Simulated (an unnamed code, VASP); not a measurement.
MnS in VASP and in the unnamed code

The input POSCAR:

```
MnS
1.0
    0.0000000000      2.4734634191      2.4734634191
    2.4734634191      0.0000000000      2.4734634191
    2.4734634191      2.4734634191      0.0000000000
Mn S
1 1
Direct
    0.0000000000      0.0000000000      0.0000000000
    0.7500000000      0.7500000000      0.7500000000
```

File INCAR.step1:

```
ALGO = Normal
EDIFF = 1E-4
ENCUT = 600
GGA = PE
ISMEAR = -1
ISPIN = 2
LASPH = T
LCHARG = F
LDAU = T
LDAUJ = 0 0
LDAUL = 2 -1
LDAUTYPE = 2
LDAUU = 1 0
LMAXMIX = 4
LREAL = F
LWAVE = T
MAGMOM = 4 0
NELM = 150
PREC = Accurate
SIGMA = 0.05
```

Contents of INCAR.step2:

```
ALGO = Normal
EDIFF = 1E-6
EDIFFG = -0.01
ENCUT = 600
IBRION = 2
ISIF = 3
ISMEAR = -1
ISPIN = 2
ISTART = 1
LASPH = T
LCHARG = F
LDAU = T
LDAUJ = 0 0
LDAUL = 2 -1
LDAUPRINT = 1
LDAUTYPE = 2
LDAUU = 1 0
LMAXMIX = 4
LMIXTAU = T
LORBIT = 11
LREAL = F
LWAVE = F
MAGMOM = 4 0
METAGGA = R2SCAN
NELM = 150
NSW = 60
PREC = Accurate
SIGMA = 0.05
```

KPOINTS

```
k-points
0
Gamma
  9 9 9
```

File input.yaml:

```yaml
crystal:
  lattice:
    - [0.0, 2.4734634191, 2.4734634191]
    - [2.4734634191, 0.0, 2.4734634191]
    - [2.4734634191, 2.4734634191, 0.0]
  atoms:
    - { symbol: Mn, position: [0.0, 0.0, 0.0], spin: 4.0 }
    - { symbol: S, position: [0.75, 0.75, 0.75] }
hamiltonian:
  xc: r2scan
  pseudopotentials: { kind: paw }
  hubbard: { sites: [{ species: Mn, l: d, u_eff: 1.0 }] }
magnetization:
  spin_polarized: true
kpoints:
  mp_grid: { grid: [9, 9, 9] }
scf:
  occupations: { method: fermi_dirac, width: 0.05 }
output:
  forces: true
  stress: true
relax:
  f_tol: 0.01
  max_steps: 40
  cell: { stress_tol: 0.05 }
```

Alike in both runs: task relaxation of cell and atoms; functional r2SCAN; k mesh 9 × 9 × 9; occupations fermi-dirac, width 0.05 eV; collinear spin; Hubbard terms Mn d U = 1.0 eV.

|  | VASP | unnamed code |
| --- | --- | --- |
| version | VASP 6.6.1 | unnamed code |
| potentials or method | VASP PAW PBE potentials, release 64 (Mn_pv, S) | unnamed-code PAW |
| plane-wave cutoff (eV) | 600 | 500 |
| valence electrons in the cell | 19 | 21 |

The unnamed code gave:

```
net moment per atom (μB)                                      : 2.50
size of the moment on the site where the two differ most (μB) : 4.37
relaxed volume (Å³/atom)                                      : 22.78
relaxed cell length with the largest relative difference (Å)  : 4.009
```

Estimate VASP's values.

net moment per atom (μB): 2.50; size of the moment on the site where the two differ most (μB): 4.53; relaxed volume (Å³/atom): 22.74; relaxed cell length with the largest relative difference (Å): 4.007.

VASP's potentials were made for PBE, not for r2SCAN. Site moments also hang on the region over which each program counts them. The programs project onto different local orbitals, so the same U acts differently, and such runs can settle in different states. VASP's potentials hold 19 valence electrons a cell and the unnamed code's 21, so a difference there can come from the potentials and not from the codes.

Noted on VASP's run: the volume moved by over 15 %. Noted on the unnamed code's run: the magnetic or orbital state may not be the lowest; the volume moved by over 15 %; odd divisions of the mesh miss points on the zone boundary, where band edges often lie, so the gap on the mesh can be too wide; the plane-wave basis is chosen anew once the cell has moved, so the energies of steps on either side of that aren't comparable.

Time and hardware:

- unnamed code: 26 s of wall time on 2 threads of an AMD EPYC 9B14 (Zen 4), started by `dft run input.yaml --threads 2 --pin off --max-ram 5120MiB --backend cpu --events-out ev --progress --plain --runs-dir out`.

Each run was timed once on a shared host, so it is rough. The unnamed code's time covers its whole relaxation, of 8 steps. The unnamed code was a development build. These times show the scale of the cost.
